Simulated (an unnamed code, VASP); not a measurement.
**One calculation of NiC, two programs**

```
Ni C
1.0
     4.71683    0.00000    0.00000
     0.00000    4.71683    0.00000
     0.00000    0.00000    2.35842
Ni C
4 4
Direct
  0.00420 0.99141 0.01722
  0.99627 0.49682 0.02231
  0.49031 0.99290 0.01706
  0.50694 0.50961 0.02631
  0.24682 0.25639 0.51055
  0.26000 0.75937 0.52647
  0.75898 0.24235 0.51086
  0.74173 0.75075 0.52945
```

Alike in both runs: task single point; functional PBE; k mesh 1 × 1 × 1; collinear spin.

```csv
,VASP,unnamed code
version,VASP 6.6.1,unnamed-code development build ahead of 0.2.0
potentials or method,"VASP PAW PBE potentials, release 64 (Ni, C)","PAW (an earlier, plane waves, scalar-relativistic"
plane-wave cutoff (eV),600,920
occupations,"fermi-dirac, width 0.1 eV",fermi-dirac
```

The unnamed code gave:

- net moment per atom (μB): 0.47
- size of the moment on the site where the two differ most (μB): 0.60

Q: Which values does VASP return?

A: net moment per atom (μB): 0.00; size of the moment on the site where the two differ most (μB): 0.00.

The net moments are unlike, so the other rows may belong to different states. Site moments also hang on the region over which each program counts them. The unnamed code's warnings: seeded moment not kept, stability check not made.

The k mesh is coarse, so the values compare programs but aren't converged.
